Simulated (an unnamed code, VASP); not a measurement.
**Bi4Te3: VASP beside the unnamed code**

```
CELL_PARAMETERS angstrom
-2.25672 3.90763 0.00032
-4.51390 -0.00028 0.00133
-2.26001 1.30134 14.28137
ATOMIC_POSITIONS crystal
Bi 0.28600 0.28535 0.14086
Bi 0.71257 0.71299 0.85923
Bi 0.85377 0.85403 0.44198
Bi 0.14849 0.14855 0.55784
Te 0.99981 0.99976 0.00005
Te 0.57968 0.57930 0.25992
Te 0.41968 0.42002 0.74011
```

Change from the starting cell: cell x1, atoms moved at random (sigma 0.15 Å) and cell strained at random (1.5 %), then relaxed without symmetry.

Alike in both runs: functional PBE; k mesh 6 × 6 × 6; occupations gaussian, width 0.2 eV; no spin polarisation.

The unnamed code relaxed the structure, and its values are those at the end. VASP's run is a single point on that final structure, the one shown.

|  | VASP | unnamed code |
| --- | --- | --- |
| version | VASP 6.6.1 | unnamed code |
| potentials or method | VASP PAW PBE potentials, release 64 (Bi_d, Te) | scalar-relativistic, plane waves, PAW |
| plane-wave cutoff (eV) | 520 | 420 |
| valence electrons in the cell | 78 | 108 |

```tsv
	VASP	unnamed code	unnamed code less VASP
gap on the k mesh at the Fermi level (eV)	0.21	0.22	+0.008
least direct gap on the mesh (eV)	0.23	0.24	+0.008
pressure (GPa)	-0.1	0.0	+0.04
rms of the force components (eV/Å)	0.005	0.005	-0.0002
```

The functional is the same, so the differences come from potentials, cutoffs and numerics. VASP's potentials hold 78 valence electrons a cell and the unnamed code's 108, so a difference there can come from the potentials and not from the codes.

Spin-orbit coupling is off throughout.

How long it took:

|  | VASP | unnamed code |
| --- | --- | --- |
| wall time | not given | 5.8 min |
| run on | 4 cores (one MPI rank each) | 4 threads |
| processor | Intel Xeon 6975P-C (Granite Rapids) | Intel Xeon Platinum 8259CL (Skylake/Cascade Lake) |
| launch command | `mpirun -np 4 vasp_std > vasp.out` | `dft run input.yaml --threads 4 --pin off --max-ram 8192MiB --backend cpu --events-out ev --progress --plain --runs-dir out` |

Each time is that of a single run on a shared host, so it is rough. The unnamed code's time covers its whole relaxation, of 6 steps. The unnamed code was a development build. These times show the scale of the cost.
